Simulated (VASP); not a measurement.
A run of VASP 6.6.1 is set up as follows.

Contents of INCAR:

```
SYSTEM = WSe2
ALGO = Normal ; DIPOL = 0.5 0.5 0.384
EDIFF = 1E-6 ; ENCUT = 400
GGA = PE ; GGA_COMPAT = .False.
IDIPOL = 3 ; ISIF = 2
ISMEAR = 0 ; IVDW = 12
LASPH = .True. ; LCHARG = .True.
LDIPOL = .True. ; LELF = .True.
LREAL = .False. ; LVACPOTAV = .True.
LVHAR = .True. ; LWAVE = .False.
NBANDS = 35 ; NELM = 120
NELMDL = -8 ; PREC = Accurate
SIGMA = 0.1
```

File KPOINTS:

```
k-points
0
Gamma
  12 12 1
  0 0 0
```

File POSCAR:

```
WSe2
1.0
    3.2437930916      0.0000000000      0.0000000000
   -1.6218965458      2.8092072219      0.0000000000
    0.0000000000      0.0000000000     24.4567227033
W Se
2 4
Direct
    0.0000000000      0.0000000000      0.2551110691
    0.0000000000      0.0000000000      0.5122330649
    0.3333333333      0.6666666667      0.3262236502
    0.6666666667      0.3333333333      0.1839984880
    0.3333333333      0.6666666667      0.5833456460
    0.6666666667      0.3333333333      0.4411204838
```

Potentials or basis: VASP PAW PBE potentials, release 64 (W_sv, Se).

Command:

```console
$ cat potpaw_PBE.64/W_sv/POTCAR potpaw_PBE.64/Se/POTCAR > POTCAR
$ mpirun -np 1 vasp_std > vasp.out
```

Q: Predict the band gap on the k mesh.

A: Zero (bands 26 and 27 overlap by 0.16 eV).

Q: Estimate the dispersion energy per atom.

A: -0.417 eV.

Q: Estimate the largest force.

A: 0.250 eV/Å.

Forces on the atoms (eV/Å):
```
W    0.000  0.000  0.096
W    0.000  0.000 -0.096
Se   0.000  0.000 -0.250
Se   0.000  0.000  0.008
Se   0.000  0.000 -0.008
Se   0.000  0.000  0.250
```

Caveat: the cell differs from its parent crystal (layers slid over each other); spin-orbit coupling is left out, which moves the levels of the heavy elements.

Timing: the PBE+D3(BJ) single point behind this (6 atoms in its input) took 4.5 min of wall time on one MPI rank of Intel Xeon (Emerald Rapids). The host was shared, so the time is rough.
